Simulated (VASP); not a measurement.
**CuI: single point with HSE06**

CuI:

```
Cu I
1.0
     3.48903   -3.57806    0.00000
     3.48903    3.57806    0.00000
     0.00000    0.00000    4.30386
Cu I
2 2
Cartesian
  3.4890 0.5984 3.2279
  3.4890 -0.5984 1.0760
  3.4890 -1.9996 3.2279
  3.4890 1.9996 1.0760
```

This cell differs from its parent crystal: strain -0.4%.

- Program: VASP 6.6.1
- Task: single point
- Functional: HSE06
- Potentials or basis: VASP PAW PBE potentials, release 64 (Cu, I)
- Cutoff: 520 eV
- k mesh: 4 × 4 × 4
- Occupations: gaussian, width 0.01 eV
- Spin: no spin polarisation
- Dipole correction: no
- Grid for exact exchange (PRECFOCK): Normal
- Further INCAR settings: ALGO = Normal; EDIFF = 1e-06; NBANDS = 26
- Share of exact exchange: 0.25
- Screening parameter: 0.2079 1/Å

* Pressure: 2.5 GPa
* Largest force: 0.182 eV/Å
* Band gap on the k mesh: 2.15 eV

Forces in eV/Å, atoms in the order of the input:
```
Cu   0.000  0.182  0.000
Cu   0.000 -0.182  0.000
I    0.000 -0.020  0.000
I    0.000  0.020  0.000
```

Stress tensor (GPa, compression positive):
```
1.64 0.00 0.00
0.00 2.09 0.00
0.00 0.00 3.62
```

Levels at points of the mesh, in eV from the valence-band top:
| k point | band 14 | band 15 | band 16 | band 17 | band 18 | band 19 | band 20 | band 21 | band 22 | band 23 |
| --- | --- | --- | --- | --- | --- | --- | --- | --- | --- | --- |
| (0.00, 0.00, 0.00) | -2.77 | -2.13 | -1.69 | -0.97 | 0.00 | 2.15 | 2.52 | 3.37 | 5.87 | 6.33 |
| (0.50, 0.00, 0.00) | -2.65 | -2.64 | -1.79 | -1.72 | -0.69 | 3.89 | 4.45 | 4.78 | 4.92 | 6.85 |
| (0.50, 0.50, 0.00) | -2.74 | -2.67 | -1.16 | -0.79 | -0.39 | 2.73 | 4.01 | 5.03 | 6.29 | 7.31 |
| (0.00, 0.00, 0.50) | -2.76 | -2.54 | -2.54 | -1.98 | -1.98 | 4.97 | 4.97 | 5.10 | 5.10 | 7.17 |
| (0.50, 0.00, 0.50) | -2.76 | -2.55 | -2.55 | -1.56 | -1.56 | 3.15 | 3.15 | 4.56 | 4.56 | 8.99 |
| (0.50, 0.50, 0.50) | -2.90 | -2.58 | -2.58 | -2.28 | -2.28 | 5.51 | 5.51 | 6.26 | 6.26 | 8.30 |

It took 62 min on 2 MPI ranks on Intel(R) Xeon(R) Platinum 8259CL CPU @ 2.50GHz (Skylake/Cascade Lake), with other jobs on the host, peak memory 0.39 GiB a rank.

Caveat: the cell differs from its parent crystal (strain -0.4%); the PAW data sets were made with another functional, which shifts forces and pressure a little; spin-orbit coupling is left out, which moves the levels of the heavy elements.
